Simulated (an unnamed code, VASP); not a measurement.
**One calculation of HgTe, two programs**

```
CELL_PARAMETERS angstrom
4.67503 0.00000 0.00000
-2.33752 4.04869 0.00000
0.00000 0.00000 10.38607
ATOMIC_POSITIONS crystal
Hg 0.30897 0.30897 0.00000
Hg 0.00000 0.69103 0.66667
Hg 0.69103 0.00000 0.33333
Te 0.48891 0.48891 0.50000
Te 0.00000 0.51109 0.16667
Te 0.51109 0.00000 0.83333
```

Alike in both runs: functional r2SCAN; k mesh 6 × 6 × 4; occupations gaussian, width 0.02 eV; no spin polarisation.

The unnamed code relaxed the structure, and its values are those at the end. VASP's run is a single point on that final structure, the one shown.

|  | VASP | unnamed code |
| --- | --- | --- |
| version | VASP 6.6.1 | unnamed code |
| potentials or method | VASP PAW PBE potentials, release 64 (Hg, Te), cutoff 520 eV | scalar-relativistic, plane waves, PAW |
| valence electrons in the cell | 54 | 108 |

```tsv
	VASP	unnamed code	unnamed code less VASP
gap on the k mesh at the Fermi level (eV)	0.94	0.96	+0.024
least direct gap on the mesh (eV)	1.11	1.13	+0.020
pressure (GPa)	0.1	0.0	-0.13
rms of the force components (eV/Å)	0.015	0.001	-0.0145
```

VASP's potentials were made for PBE, not for r2SCAN. VASP's potentials hold 54 valence electrons a cell and the unnamed code's 108, so a difference there can come from the potentials and not from the codes.

Spin-orbit coupling is off throughout.

How long it took:

|  | unnamed code | VASP |
| --- | --- | --- |
| wall time | 7.8 min | not given |
| run on | 1 thread | 1 core |
| processor | Arm Neoverse V1 | Intel Xeon 8259CL |
| launch command | `dft run input.yaml --threads 1 --pin off --max-ram 2560MiB --backend cpu --events-out ev --progress --plain --runs-dir out` | `mpirun -np 1 vasp_std > vasp.out` |

Each run was timed once on a host shared with other jobs, which can slow it. The unnamed code's time covers its whole relaxation, of 7 steps. The unnamed code was a development build.
